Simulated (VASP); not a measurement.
# Nb2WSe5 (P6/mmm) in VASP: notebook, part 2 of 2

VASP 6.6.1.

**3. Single point, PBE**

This run uses another cell than the first one, of 42.04 Å³/atom.

INCAR reads:

```
  PREC = Accurate
  ENCUT = 500
  EDIFF = 1E-6
  ISMEAR = 0
  SIGMA = 0.15
  LREAL = F
  LASPH = T
  NELM = 120
  ALGO = Normal
  ISIF = 2
  LWAVE = F
  LCHARG = F
  GGA = PE
  NBANDS = 45
  GGA_COMPAT = F
```

KPOINTS reads:

```
regular mesh
0
Gamma
  2 2 3
```

POSCAR reads:

```
Nb2WSe5
1.0
    9.0133487281      0.0000000038      0.0000000000
   -4.5066743674      7.8057889698      0.0000000000
    0.0000000000      0.0000000000      4.7797085411
Nb W Se
2 1 5
Direct
    0.3333333333      0.6666666667      0.0000000000
    0.6666666667      0.3333333333      0.0000000000
    0.0000000000      0.0000000000      0.5000000000
    0.5000000000      0.0000000000      0.5000000000
    0.0000000000      0.5000000000      0.5000000000
    0.5000000000      0.5000000000      0.5000000000
    0.3333333333      0.6666666667      0.5000000000
    0.6666666667      0.3333333333      0.5000000000
```

Potentials or basis: VASP PAW PBE potentials, release 64 (Nb_sv, W_sv, Se).

The run is started by

```console
$ cat potpaw_PBE.64/Nb_sv/POTCAR potpaw_PBE.64/W_sv/POTCAR potpaw_PBE.64/Se/POTCAR > POTCAR
$ mpirun -np 1 vasp_std > vasp.out
```

OUTCAR:

```text
PREC = Accurate
   ENCUT = 500
   EDIFF = 1E-6
   ISMEAR = 0
   LREAL = F
   LASPH = T
   NELM = 120
   ISIF = 2
   GGA = PE

 ion  position               nearest neighbor table
   1  0.333  0.667  0.000-   7 2.39   7 2.39
   2  0.667  0.333  0.000-   8 2.39   8 2.39
   3  0.000  0.000  0.500-
   4  0.500  0.000  0.500-   7 2.60   8 2.60
   5  0.000  0.500  0.500-   7 2.60   8 2.60
   6  0.500  0.500  0.500-   7 2.60   8 2.60
   7  0.333  0.667  0.500-   1 2.39   1 2.39   5 2.60   4 2.60   6 2.60
   8  0.667  0.333  0.500-   2 2.39   2 2.39   5 2.60   4 2.60   6 2.60

  LATTYP: Found a hexagonal cell.
 ALAT       =     9.0133487281
 C/A-ratio  =     0.5302922016

  Lattice vectors:

 A1 = (   9.0133487281,   0.0000000038,   0.0000000000)
 A2 = (  -4.5066743674,   7.8057889698,   0.0000000000)
 A3 = (   0.0000000000,   0.0000000000,   4.7797085411)

Analysis of symmetry for initial positions (statically):
=====================================================================
 Subroutine PRICEL returns:
 Original cell was already a primitive cell.

 Routine SETGRP: Setting up the symmetry group for a
 hexagonal supercell.

 Subroutine GETGRP returns: Found 24 space group operations
 (whereof 24 operations were pure point group operations)
 out of a pool of 24 trial point group operations.

The static configuration has the point symmetry D_6h.

Analysis of symmetry for dynamics (positions and initial velocities):
=====================================================================
 Subroutine PRICEL returns:
 Original cell was already a primitive cell.

 Routine SETGRP: Setting up the symmetry group for a
 hexagonal supercell.

 Subroutine GETGRP returns: Found 24 space group operations
 (whereof 24 operations were pure point group operations)
 out of a pool of 24 trial point group operations.

The dynamic configuration has the point symmetry D_6h.
[... 113 lines left out ...]
  Thomas-Fermi vector in A             =   2.100343
   LORBIT       =      0    0 simple, 1 ext, 2 COOP (PROOUT), +10 PAW based schemes
   GGA     = PE    functional components
   LHFCALC =     F    Hartree Fock is set to
   AEXX    =    0.0000 exact exchange contribution
   IVDW    =     0    specifies the selected vdW correction
   LEPSILON=     F    determine dielectric tensor
   LRPA    =     F    only Hartree local field effects (RPA)
 non-spin polarized calculation
 Gauss-broadening in eV      SIGMA  =   0.15
  energy-cutoff  :      500.00
  volume of cell :      336.28
 maximum number of plane-waves:      8549
 NGX is ok and might be reduce to    70

 number of electron      69.9999993 magnetization

 Free energy of the ion-electron system (eV)
  ---------------------------------------------------
  ext. energy  EPLUGINS =         0.00000000
  ---------------------------------------------------
  free energy    TOTEN  =       -32.31039181 eV

  energy without entropy =      -31.85606469  energy(sigma->0) =      -32.08322825

 E-fermi :   1.2334     XC(G=0):  -7.3495

 val. band max:        1.2286626578   @ k =   0.5000   0.0000   0.3333
 cond. band min:       1.2786502475   @ k =   0.0000   0.0000   0.0000
 fundamental gap:      0.0499875897
 Fermi energy:         1.2334031450

 k-point     1 :       0.0000    0.0000    0.0000
  band No.  band energies     occupation
      1     -73.5468      2.00000
      2     -54.5820      2.00000
      3     -54.5820      2.00000
      4     -37.6634      2.00000
      5     -37.6634      2.00000
      6     -37.5987      2.00000
[... 181 lines left out ...]
     44       2.6846      0.00000
     45       2.8084      0.00000

------------------------ aborting loop because EDIFF is reached ----------------------------------------

  FORCE on cell =-STRESS in cart. coord.  units (eV):
  Direction    XX          YY          ZZ          XY          YZ          ZX
  --------------------------------------------------------------------------------------
  -------------------------------------------------------------------------------------
  Total        0.5685361      0.5685361      0.7272888     -0.0000000      0.0000000      0.0000000
  in kB        2.7087210      2.7087210      3.4650788     -0.0000000      0.0000000      0.0000000
  external PRESSURE =       2.9608402 kB  Pullay stress =       0.0000000 kB

 VOLUME and BASIS-vectors are now :
 -----------------------------------------------------------------------------
  energy-cutoff  :      500.00
  volume of cell :      336.28
      direct lattice vectors                 reciprocal lattice vectors
     9.013348728  0.000000004  0.000000000     0.110946556  0.064055024  0.000000000
    -4.506674367  7.805788970  0.000000000    -0.000000000  0.128110048  0.000000000
     0.000000000  0.000000000  4.779708541     0.000000000  0.000000000  0.209217778

 POSITION                                       TOTAL-FORCE (eV/Angst)
 -----------------------------------------------------------------------------------
     -0.00000      5.20386      0.00000         0.000000      0.000000      0.000000
      4.50667      2.60193      0.00000        -0.000000      0.000000     -0.000000
      0.00000      0.00000      2.38985        -0.000000      0.000000     -0.000000
      4.50667      0.00000      2.38985        -0.000000      0.000000     -0.000000
     -2.25334      3.90289      2.38985        -0.000000      0.000000     -0.000000
      2.25334      3.90289      2.38985        -0.000000      0.000000     -0.000000
     -0.00000      5.20386      2.38985         0.000000     -0.000000     -0.000000
      4.50667      2.60193      2.38985        -0.000000      0.000000     -0.000000
 -----------------------------------------------------------------------------------
    total drift:                                0.000000     -0.000000     -0.000000

  FREE ENERGIE OF THE ION-ELECTRON SYSTEM (eV)
  ---------------------------------------------------
  free  energy   TOTEN  =       -32.3103918113 eV

  energy  without entropy=      -31.8560646898  energy(sigma->0) =      -32.08322825
```

It took 1.8 min on 1 thread of Intel Xeon 8481C, shared host; peak memory 0.44 GiB.

Results:

```yaml
Free_energy: -32.3104 eV
Pressure: 0.3 GPa
Band_gap_on_the_k_mesh: zero (bands 35 and 36 overlap by 0.07 eV)
```

Stress tensor (GPa, compression positive):
```
0.27 0.00 0.00
0.00 0.27 0.00
0.00 0.00 0.35
```

Caveat: the k points lie up to 0.44 Å⁻¹ apart; spin-orbit coupling is left out, which moves the levels of the heavy elements.

The gap in the log of VASP goes by the Fermi energy; the results here count the filled bands.